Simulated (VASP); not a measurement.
A run of VASP 6.6.1 is set up as follows.

Contents of INCAR:

```
PREC = Accurate
ENCUT = 520
EDIFF = 1E-6
ISMEAR = -1
SIGMA = 0.02
LREAL = Auto
LASPH = True
NELM = 100
ALGO = Normal
ISIF = 2
LWAVE = False
LCHARG = True
LELF = True
LVHAR = True
NBANDS = 122
NELECT = 200.0
```

The input KPOINTS:

```
Automatic mesh
0
Gamma
  2 2 2
```

File POSCAR:

```
Si10GeO24
1.0
   -2.4561950000      4.2542550000      5.4038500000
    4.9123900000      0.0000000000      5.4038500000
    4.9123900000      8.5085090000      0.0000000000
Si Ge O
10 1 24
Direct
    0.0784835083      0.5960701895      0.9526001727
    0.1162872665      0.5851352378      0.4309166641
    0.4288622100      0.8981224399      0.5438296885
   -0.0071941750      0.0082473131      0.7670597581
    0.6022981621      0.0882759656      0.2052521814
    0.9624904727      0.3674679829      0.2715082154
    0.5265969598      0.4499059039      0.4997586829
    0.5567068578      0.0519852783      0.7457660404
    0.8978228607      0.4708857452      0.7679000640
    0.4783896572      0.5364010938      0.0145246845
    0.2597118099      0.9442903367      0.1593510372
    0.3119610994      0.5186759464      0.9467940779
    0.9314902525      0.5091359677      0.1083945420
    1.1299415304      0.1696121212      0.2531417190
    0.0423189384      0.0541700463      0.0700364123
    0.5084935577      0.9623520432      0.1494227414
    0.5437056287      0.3229283452      0.1276519318
    0.3277785562      0.4438257629      0.4649439095
    0.9405429909      0.5771962135      0.5898526144
    0.9498818433      0.2315684190      0.7855729387
    0.1917225298     -0.0405001605      0.6315436076
    0.5579155010      0.9194798745      0.6388736487
    0.5355127397      0.2902735053      0.6571031716
    0.8504009579      1.0211004716      0.1943666596
    0.4897106641      0.0520416051      0.3832436398
    0.4947319143      0.6727684789      0.5201455719
    0.7297472115      0.3780955303      0.3766186622
    0.0461385359      0.4893119299      0.3386160728
    0.1485834013      0.8044554506      0.3465581716
    0.7960802301      0.9854544165      0.7415357615
    0.3866777315      0.0212843696      0.8938206832
    0.3829950020      0.6975995741      0.1092767955
    0.6760149739      0.5492577483      0.8686924956
    0.0534896862      0.5268080644      0.8217947745
    0.0200068124      0.8364581154      0.9177626677
```

Potentials or basis: VASP PAW LDA potentials, release 64 (Si, Ge_d, O).

The run is started by

```sh
$ cat potpaw_LDA.64/Si/POTCAR potpaw_LDA.64/Ge_d/POTCAR potpaw_LDA.64/O/POTCAR > POTCAR
$ mpirun -np 1 vasp_std > vasp.out
```

(1) What does it give for the largest force?

## Answers

(1) 1.572 eV/Å.

Caveat: the k points lie up to 0.47 Å⁻¹ apart; the cell carries a net charge on a neutralising background, which shifts energy and pressure.

Time and hardware: the LDA single point behind this (35 atoms in its input) took 29 min of wall time on one MPI rank of Intel Xeon 8259CL. The host was shared, so the time is rough.
